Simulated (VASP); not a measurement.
# H10SO4 in VASP: notebook

The runs below take H10SO4 through single point, with r2SCAN.

Everything below comes from runs of VASP 6.6.1. Logs are shortened: lines on timing, memory, paths and dates and some standing lists are left out, and cuts for length are marked.

**1. The cell of the first run**

The cell holds an amorphous packing of atoms, 15 atoms: a = 5.451 Å, b = 5.451 Å, c = 5.451 Å, α = 90.00°, β = 90.00°, γ = 90.00°.

**2. Single point, r2SCAN**

Contents of POSCAR:

```
H10SO4
1.0
    5.4513620000      0.0000000000      0.0000000000
    0.0000000000      5.4513620000      0.0000000000
    0.0000000000      0.0000000000      5.4513620000
O H S
4 10 1
Direct
    0.8662761347      0.9655301445      0.6193193759
    0.7598717631      0.5236722453      0.8378989674
    0.3856600633      0.2171798441      0.6811510290
    1.1022844393      1.0994869456      0.0871688563
    0.7078147113      1.0475818213      0.6190433918
    0.8311820473      0.8018233673      0.6844396257
    0.6138658828      0.4434539193      0.7705825040
    0.7259874038      0.5367502773      1.0122995874
    0.2429833189      0.2199716470      0.5758859609
    0.3175768925      0.1583877077      0.8365608719
    1.0531559470      0.9945313939      0.2219176375
    0.9860689762      1.0688333579     -0.0456116627
    0.4806247040      0.8496591561      0.1910417862
    0.3111576749      0.5393423548      0.2030267064
    0.4762312410      0.6568143178      0.3439601624
```

Contents of INCAR.step1:

```
  ALGO = Normal
  EDIFF = 1E-4
  ENCUT = 520
  GGA = PE
  ISMEAR = -1
  LASPH = True
  LCHARG = False
  LREAL = Auto
  LWAVE = True
  NBANDS = 33
  NELM = 100
  PREC = Accurate
  SIGMA = 0.02
```

Contents of INCAR.step2:

```
  ALGO = Normal
  EDIFF = 1E-7
  ENCUT = 520
  ISIF = 2
  ISMEAR = -1
  ISTART = 1
  LASPH = True
  LCHARG = False
  LMIXTAU = True
  LREAL = Auto
  LWAVE = False
  METAGGA = R2SCAN
  NBANDS = 33
  NELM = 100
  PREC = Accurate
  SIGMA = 0.02
```

Contents of KPOINTS:

```
k-points
0
Gamma
  1 1 1
```

Potentials or basis: VASP PAW PBE potentials, release 64 (O, H, S).

The run is started by

```sh
$ cat potpaw_PBE.64/O/POTCAR potpaw_PBE.64/H/POTCAR potpaw_PBE.64/S/POTCAR > POTCAR
$ cp INCAR.step1 INCAR
$ mpirun -np 1 vasp_gam > vasp.out
$ cp INCAR.step2 INCAR
$ mpirun -np 1 vasp_gam > vasp.out
```

OUTCAR:

```text
EDIFF = 1E-7
   ENCUT = 520
   ISIF = 2
   ISMEAR = -1
   ISTART = 1
   LASPH = True
   LREAL = Auto
   METAGGA = R2SCAN
   NELM = 100
   PREC = Accurate

 ion  position               nearest neighbor table
   1  0.866  0.966  0.619-   5 0.97   6 0.98
   2  0.760  0.524  0.838-   8 0.97   7 0.98
   3  0.386  0.217  0.681-   9 0.97  10 0.98
   4  0.102  0.099  0.087-  11 0.97  12 0.98
   5  0.708  0.048  0.619-   1 0.97
   6  0.831  0.802  0.684-   1 0.98
   7  0.614  0.443  0.771-   2 0.98
   8  0.726  0.537  0.012-   2 0.97
   9  0.243  0.220  0.576-   3 0.97
  10  0.318  0.158  0.837-   3 0.98
  11  0.053  0.995  0.222-   4 0.97
  12  0.986  0.069  0.954-   4 0.98
  13  0.481  0.850  0.191-  15 1.34
  14  0.311  0.539  0.203-  15 1.35
  15  0.476  0.657  0.344-  13 1.34  14 1.35

  LATTYP: Found a simple cubic cell.
 ALAT       =     5.4513620000

  Lattice vectors:

 A1 = (   5.4513620000,   0.0000000000,   0.0000000000)
 A2 = (   0.0000000000,   5.4513620000,   0.0000000000)
 A3 = (   0.0000000000,   0.0000000000,   5.4513620000)

Analysis of symmetry for initial positions (statically):
=====================================================================
 Subroutine PRICEL returns:
 Original cell was already a primitive cell.

 Routine SETGRP: Setting up the symmetry group for a
 simple cubic supercell.

 Subroutine GETGRP returns: Found  1 space group operations
 (whereof  1 operations were pure point group operations)
 out of a pool of 48 trial point group operations.

The static configuration has the point symmetry C_1 .

Analysis of symmetry for dynamics (positions and initial velocities):
=====================================================================
 Subroutine PRICEL returns:
 Original cell was already a primitive cell.

 Routine SETGRP: Setting up the symmetry group for a
 simple cubic supercell.

 Subroutine GETGRP returns: Found  1 space group operations
 (whereof  1 operations were pure point group operations)
 out of a pool of 48 trial point group operations.

The dynamic configuration has the point symmetry C_1 .

 Subroutine INISYM returns: Found  1 space group operations
 (whereof  1 operations are pure point group operations),
 and found     1 'primitive' translations

----------------------------------------------------------------------------------------

                                     Primitive cell

  volume of cell :     162.0000

  direct lattice vectors                    reciprocal lattice vectors
     5.451362000  0.000000000  0.000000000     0.183440395  0.000000000  0.000000000
     0.000000000  5.451362000  0.000000000     0.000000000  0.183440395  0.000000000
     0.000000000  0.000000000  5.451362000     0.000000000  0.000000000  0.183440395

  length of vectors
     5.451362000  5.451362000  5.451362000     0.183440395  0.183440395  0.183440395

  position of ions in fractional coordinates (direct lattice)
     0.866276135  0.965530145  0.619319376
     0.759871763  0.523672245  0.837898967
     0.385660063  0.217179844  0.681151029
     0.102284439  0.099486946  0.087168856
     0.707814711  0.047581821  0.619043392
     0.831182047  0.801823367  0.684439626
     0.613865883  0.443453919  0.770582504
     0.725987404  0.536750277  0.012299587
     0.242983319  0.219971647  0.575885961
     0.317576892  0.158387708  0.836560872
     0.053155947  0.994531394  0.221917637
     0.986068976  0.068833358  0.954388337
     0.480624704  0.849659156  0.191041786
     0.311157675  0.539342355  0.203026706
     0.476231241  0.656814318  0.343960162

  ion indices of the primitive-cell ions
   primitive index   ion index
                 1           1
                 2           2
                 3           3
                 4           4
                 5           5
                 6           6
                 7           7
                 8           8
                 9           9
                10          10
                11          11
                12          12
                13          13
                14          14
                15          15

----------------------------------------------------------------------------------------

 KPOINTS: k-points

Automatic generation of k-mesh.
 Grid dimensions read from file:
 generate k-points for:    1    1    1

 Generating k-lattice:

  Cartesian coordinates                     Fractional coordinates (reciprocal lattice)
     0.183440395  0.000000000  0.000000000     1.000000000  0.000000000  0.000000000
     0.000000000  0.183440395  0.000000000     0.000000000  1.000000000  0.000000000
     0.000000000  0.000000000  0.183440395     0.000000000  0.000000000  1.000000000

  Length of vectors
     0.183440395  0.183440395  0.183440395

  Shift w.r.t. Gamma in fractional coordinates (k-lattice)
     0.000000000  0.000000000  0.000000000

 Subroutine IBZKPT returns following result:
 ===========================================

 Found      1 irreducible k-points:

 Following reciprocal coordinates:
            Coordinates               Weight
  0.000000  0.000000  0.000000      1.000000
   k-points           NKPTS =      1   k-points in BZ     NKDIM =      1   number of bands    NBANDS=     33
   number of dos      NEDOS =    301   number of ions     NIONS =     15
   total plane-waves  NPLWV =  74088
   dimension x,y,z NGX =    42 NGY =   42 NGZ =   42
   dimension x,y,z NGXF=    84 NGYF=   84 NGZF=   84
   ions per type =               4  10   1
   NGX,Y,Z   is equivalent  to a cutoff of  12.81, 12.81, 12.81 a.u.
   NGXF,Y,Z  is equivalent  to a cutoff of  25.62, 25.62, 25.62 a.u.
 SYSTEM =  unknown system
   PREC   = accura    normal or accurate (medium, high low for compatibility)
   ISTART =      1    job   : 0-new  1-cont  2-samecut
   ICHARG =      0    charge: 1-file 2-atom 10-const
   ISPIN  =      1    spin polarized calculation?
   LNONCOLLINEAR =      F non collinear calculations
   LSORBIT =      F    spin-orbit coupling
   LASPH  =      T    aspherical Exc in radial PAW
   ENCUT  =  520.0 eV  38.22 Ry    6.18 a.u.  10.14 10.14 10.14*2*pi/ulx,y,z
   NELM   =    100;   NELMIN=  2; NELMDL=  0     # of ELM steps
   EDIFF  = 0.1E-06   stopping-criterion for ELM
   LREAL  =      T    real-space projection
   EDIFFG = 0.1E-05   stopping-criterion for IOM
   NSW    =      0    number of steps for IOM
   IBRION =     -1    ionic relax: 0-MD 1-quasi-New 2-CG
   NFREE  =      0    steps in history (QN), initial steepest desc. (CG)
   ISIF   =      2    stress and relaxation
   ISYM   =      2    0-nonsym 1-usesym 2-fastsym
   POTIM  = 0.5000    time-step for ionic-motion
   TEBEG  =    0.0;   TEEND  =   0.0 temperature during run
   PSTRESS=    0.0 pullay stress
   NELECT =      40.0000    total number of electrons
   NUPDOWN=      -1.0000    fix difference up-down
   EMIN   =  10.00;   EMAX   =-10.00  energy-range for DOS
   EFERMI =   0.00;   METHOD = LEGACY
   ISMEAR =    -1;   SIGMA  =   0.02  broadening in eV -4-tet -1-fermi 0-gaus
   EFERMI_NEDOS =   21; number of points for ismear=-14 and -15
   IALGO  =     38    algorithm
   IMIX   =      4    mixing-type and parameters
     AMIX     =   0.40;   BMIX     =  1.00
     AMIX_MAG =   1.60;   BMIX_MAG =  1.00
  volume/ion in A,a.u.               =      10.80        72.88
  Fermi-wavevector in a.u.,A,eV,Ry     =   1.027046  1.940835 14.351739  1.054823
  Thomas-Fermi vector in A             =   2.160970
   LORBIT       =      0    0 simple, 1 ext, 2 COOP (PROOUT), +10 PAW based schemes
   METAGGA = R2SCAN    functional components
   LHFCALC =     F    Hartree Fock is set to
   AEXX    =    0.0000 exact exchange contribution
   IVDW    =     0    specifies the selected vdW correction
   LEPSILON=     F    determine dielectric tensor
   LRPA    =     F    only Hartree local field effects (RPA)
 non-spin polarized calculation
  energy-cutoff  :      520.00
  volume of cell :      162.00
 maximum number of plane-waves:      2193
 NGX is ok and might be reduce to    42
   NGX = 21   NGY = 21   NGZ = 21

 number of electron      40.0000000 magnetization

 Free energy of the ion-electron system (eV)
  ---------------------------------------------------
  ext. energy  EPLUGINS =         0.00000000
  ---------------------------------------------------
  free energy    TOTEN  =       -78.20653510 eV

  energy without entropy =      -78.20653510  energy(sigma->0) =      -78.20653510

 E-fermi :  -2.4214     XC(G=0):  -7.2834

 val. band max:       -2.9769897776   @ k =   0.0000   0.0000   0.0000
 cond. band min:       1.8332280992   @ k =   0.0000   0.0000   0.0000
 fundamental gap:      4.8102178768
 Fermi energy:        -2.4213573552

 k-point     1 :       0.0000    0.0000    0.0000
  band No.  band energies     occupation
      1     -23.5506      2.00000
      2     -23.0405      2.00000
      3     -22.8350      2.00000
      4     -22.5045      2.00000
      5     -15.7115      2.00000
      6     -10.5189      2.00000
[... 24 lines left out ...]
     31       9.0241      0.00000
     32       9.5234      0.00000
 [bands above 32 left out]

------------------------ aborting loop because EDIFF is reached ----------------------------------------

  FORCE on cell =-STRESS in cart. coord.  units (eV):
  Direction    XX          YY          ZZ          XY          YZ          ZX
  --------------------------------------------------------------------------------------
  -------------------------------------------------------------------------------------
  Total        0.0965362      0.7073163     -0.6175833     -0.0868236     -0.1837432      0.2686670
  in kB        0.9547413      6.9953456     -6.1078884     -0.8586836     -1.8172166      2.6571119
  external PRESSURE =       0.6140662 kB  Pullay stress =       0.0000000 kB

 VOLUME and BASIS-vectors are now :
 -----------------------------------------------------------------------------
  energy-cutoff  :      520.00
  volume of cell :      162.00
      direct lattice vectors                 reciprocal lattice vectors
     5.451362000  0.000000000  0.000000000     0.183440395  0.000000000  0.000000000
     0.000000000  5.451362000  0.000000000     0.000000000  0.183440395  0.000000000
     0.000000000  0.000000000  5.451362000     0.000000000  0.000000000  0.183440395

 POSITION                                       TOTAL-FORCE (eV/Angst)
 -----------------------------------------------------------------------------------
      4.72238      5.26345      3.37613        -0.018276      0.150896     -0.060009
      4.14234      2.85473      4.56769        -0.150000     -0.013266     -0.115716
      2.10237      1.18393      3.71320        -0.039149     -0.034320      0.084406
      0.55759      0.54234      0.47519         0.048532     -0.090363      0.053601
      3.85855      0.25939      3.37463        -0.011962      0.029613     -0.056510
      4.53107      4.37103      3.73113         0.040852     -0.222947      0.074933
      3.34641      2.41743      4.20072         0.102762      0.038193     -0.016961
      3.95762      2.92602      0.06705         0.020423      0.026518      0.146889
      1.32459      1.19915      3.13936         0.058363     -0.011793     -0.035498
      1.73123      0.86343      4.56040         0.037965      0.015860      0.029809
      0.28977      5.42155      1.20975         0.017706      0.051098      0.054444
      5.37542      0.37524      5.20272        -0.023349      0.043847     -0.106113
      2.62006      4.63180      1.04144        -0.039215     -0.086775      0.086721
      1.69623      2.94015      1.10677         0.041477      0.038434      0.051003
      2.59611      3.58053      1.87505        -0.086131      0.065005     -0.190997
 -----------------------------------------------------------------------------------
    total drift:                               -0.008487     -0.003559      0.007559

  FREE ENERGIE OF THE ION-ELECTRON SYSTEM (eV)
  ---------------------------------------------------
  free  energy   TOTEN  =       -78.2065350952 eV

  energy  without entropy=      -78.2065350952  energy(sigma->0) =      -78.20653510
```

Run time: 44 s. Hardware: 1 thread of Intel Xeon 6975P-C (Granite Rapids), shared host; peak memory 0.25 GiB.

What came out:

- Free energy: -78.2065 eV
- Pressure: 0.1 GPa
- Largest force: 0.239 eV/Å
- Band gap on the k mesh: 4.81 eV

Forces in eV/Å, atoms in the order of the input:
```
O   -0.018  0.151 -0.060
O   -0.150 -0.013 -0.116
O   -0.039 -0.034  0.084
O    0.049 -0.090  0.054
H   -0.012  0.030 -0.057
H    0.041 -0.223  0.075
H    0.103  0.038 -0.017
H    0.020  0.027  0.147
H    0.058 -0.012 -0.035
H    0.038  0.016  0.030
H    0.018  0.051  0.054
H   -0.023  0.044 -0.106
H   -0.039 -0.087  0.087
H    0.041  0.038  0.051
S   -0.086  0.065 -0.191
```

Levels at points of the mesh, in eV from the valence-band top:
```tsv
k point	band 16	band 17	band 18	band 19	band 20	band 21	band 22	band 23	band 24	band 25
(0.00, 0.00, 0.00)	-1.50	-1.35	-0.97	-0.78	0.00	4.81	6.49	8.22	8.39	9.16
```

Caveat: the k points lie up to 1.15 Å⁻¹ apart; the PAW data sets were made with another functional, which shifts forces and pressure a little.

**3. Single point, r2SCAN**

Contents of POSCAR:

```
H10SO4
1.0
    5.4513620000      0.0000000000      0.0000000000
    0.0000000000      5.4513620000      0.0000000000
    0.0000000000      0.0000000000      5.4513620000
O H S
4 10 1
Direct
    0.8357727849      1.0115086835      0.5779839974
    0.8136498732      0.5105146200      0.7953241777
    0.3504628751      0.2260902872      0.6725108331
    1.0829770615      1.1627919775      0.1369015670
    0.6699426675      1.0613677830      0.6132228973
    0.8240876317      0.8387261752      0.6191296781
    0.6626784279      0.4211974916      0.7558111166
    0.8085318862      0.5519354613      0.9691889843
    0.2142583817      0.2588343977      0.5682433124
    0.2893955676      0.1429734441      0.8182358831
    0.9922474420      1.1108966897      0.2674377523
    0.9696659294      1.1764399429     -0.0044942897
    0.3853165502      0.7988278893      0.1683065627
    0.2917436046      0.4614810024      0.2772885015
    0.4403119807      0.6422982000      0.3541133390
```

Contents of INCAR.step1:

```
SYSTEM = H10SO4
ALGO = Normal
EDIFF = 1E-4
ENCUT = 520
GGA = PE
ISMEAR = -1
LASPH = .TRUE.
LCHARG = .FALSE.
LREAL = Auto
LWAVE = .TRUE.
NBANDS = 33
NELM = 60
PREC = Accurate
SIGMA = 0.02
```

Contents of INCAR.step2:

```
SYSTEM = H10SO4
ALGO = Normal
EDIFF = 1E-6
ENCUT = 520
ISIF = 2
ISMEAR = -1
ISTART = 1
LASPH = .TRUE.
LCHARG = .TRUE.
LELF = .TRUE.
LMIXTAU = .TRUE.
LREAL = Auto
LVHAR = .TRUE.
LWAVE = .FALSE.
METAGGA = R2SCAN
NBANDS = 33
NELM = 60
PREC = Accurate
SIGMA = 0.02
```

Contents of KPOINTS:

```
k-points
0
G
  1 1 1
  0 0 0
```

Potentials or basis: VASP PAW PBE potentials, release 64 (O, H, S).

The run is started by

```sh
$ cat potpaw_PBE.64/O/POTCAR potpaw_PBE.64/H/POTCAR potpaw_PBE.64/S/POTCAR > POTCAR
$ cp INCAR.step1 INCAR
$ mpirun -np 1 vasp_gam > vasp.out
$ cp INCAR.step2 INCAR
$ mpirun -np 1 vasp_gam > vasp.out
```

Run time: 39 s. Hardware: 1 thread of Intel Xeon 6975P-C (Granite Rapids), shared host; peak memory 0.25 GiB.

The run converged. Its results:

* Free energy: -77.7601 eV
* Pressure: 1.0 GPa
* Largest force: 4.175 eV/Å
* Band gap on the k mesh: 4.35 eV

Forces on the atoms (eV/Å):
```
O    0.042 -0.441 -0.023
O   -0.206 -0.055  0.274
O    1.154 -0.270  0.761
O    1.426  1.172 -3.744
H   -0.499  0.503 -0.295
H    0.510 -0.352 -0.036
H    0.166  0.475  0.335
H   -0.323 -0.151 -0.363
H   -0.639 -0.038 -0.031
H   -0.163  0.288 -0.301
H   -2.106 -1.425  2.946
H    0.560  0.129  0.784
H   -0.049 -0.444  0.417
H    0.021  0.210 -0.365
S    0.107  0.398 -0.357
```

Stress tensor (GPa, compression positive):
```
 1.45  0.15 -1.39
 0.15  0.89 -0.81
-1.39 -0.81  0.67
```

Levels at points of the mesh, in eV from the valence-band top:
```csv
k point,band 17,band 18,band 19,band 20,band 21,band 22,band 23,band 24
"(0.00, 0.00, 0.00)",-1.85,-1.53,-1.33,0.00,4.35,6.60,7.38,8.52
```

Caveat: the k points lie up to 1.15 Å⁻¹ apart; the PAW data sets were made with another functional, which shifts forces and pressure a little.

**4. Single point, r2SCAN**

Contents of POSCAR:

```
H10SO4
1.0
    5.4513620000      0.0000000000      0.0000000000
    0.0000000000      5.4513620000      0.0000000000
    0.0000000000      0.0000000000      5.4513620000
O H S
4 10 1
Direct
    0.8600419491      0.9756644303      0.5228968467
    0.7657719300      0.5133212581      0.8482100437
    0.4001752223      0.1774602384      0.7171785693
    1.1112819145      1.2000854098      0.1564379691
    0.6907081203      1.0240009744      0.5539716497
    0.8558961962      0.8129894878      0.5947871376
    0.6773720035      0.3780706546      0.7697525866
    0.6462238244      0.6131311771      0.9217146100
    0.2497540982      0.1979505305      0.6269992710
    0.3604420327      0.1746902884      0.8878515131
    1.0242211029      1.1203071819      0.2845527411
    1.0024467280      1.2987579985      0.0696890062
    0.2594580951      0.8074495878      0.1914200525
    0.2940549536      0.4643610166      0.2247511723
    0.4161345367      0.6601102624      0.3185809345
```

Contents of INCAR.step1:

```
PREC = Accurate
ENCUT = 520
ISMEAR = -1
SIGMA = 0.02
LREAL = Auto
LASPH = T
NELM = 80
NBANDS = 33
GGA = PE
ALGO = Normal
EDIFF = 1E-4
LWAVE = T
LCHARG = F
```

Contents of INCAR.step2:

```
PREC = Accurate
ENCUT = 520
EDIFF = 1E-7
ISMEAR = -1
SIGMA = 0.02
LREAL = Auto
LASPH = T
NELM = 80
ALGO = Normal
ISIF = 2
LWAVE = F
LCHARG = F
METAGGA = R2SCAN
LMIXTAU = T
NBANDS = 33
ISTART = 1
```

Contents of KPOINTS:

```
Automatic mesh
0
Gamma
  1 1 1
```

The run is started by

```sh
$ cat potpaw_PBE.64/O/POTCAR potpaw_PBE.64/H/POTCAR potpaw_PBE.64/S/POTCAR > POTCAR
$ cp INCAR.step1 INCAR
$ mpirun -np 1 vasp_gam > vasp.out
$ cp INCAR.step2 INCAR
$ mpirun -np 1 vasp_gam > vasp.out
```

It took 37 s on 1 thread of Intel Xeon 6975P-C (Granite Rapids), shared host; peak memory 0.25 GiB.

It converged, with:

* Free energy: -77.9802 eV
* Pressure: 2.2 GPa
* Largest force: 2.533 eV/Å
* Band gap on the k mesh: 4.42 eV

Forces in eV/Å, atoms in the order of the input:
```
O   -0.428  0.040  0.353
O    1.566 -1.231 -1.099
O    0.820  0.034 -0.789
O    2.199 -0.789 -0.123
H    0.063  0.339 -0.107
H    0.512 -0.303 -0.009
H   -0.140  0.510  0.114
H   -1.213  0.765  0.993
H   -0.194 -0.043  0.113
H   -0.605 -0.199  0.621
H   -0.938 -0.757  0.993
H   -1.730  1.389 -1.224
H    0.462 -0.138  0.363
H    0.236 -0.049  0.424
S   -0.610  0.432 -0.625
```

Stress tensor (GPa, compression positive):
```
 2.36 -0.30 -0.59
-0.30  1.95  0.26
-0.59  0.26  2.23
```

Levels at points of the mesh, in eV from the valence-band top:
| k point | band 17 | band 18 | band 19 | band 20 | band 21 | band 22 | band 23 | band 24 |
| --- | --- | --- | --- | --- | --- | --- | --- | --- |
| (0.00, 0.00, 0.00) | -1.87 | -1.84 | -1.55 | 0.00 | 4.42 | 6.48 | 7.48 | 8.16 |

Caveat: the k points lie up to 1.15 Å⁻¹ apart; the PAW data sets were made with another functional, which shifts forces and pressure a little.

(Continued in part 2 of 2.)
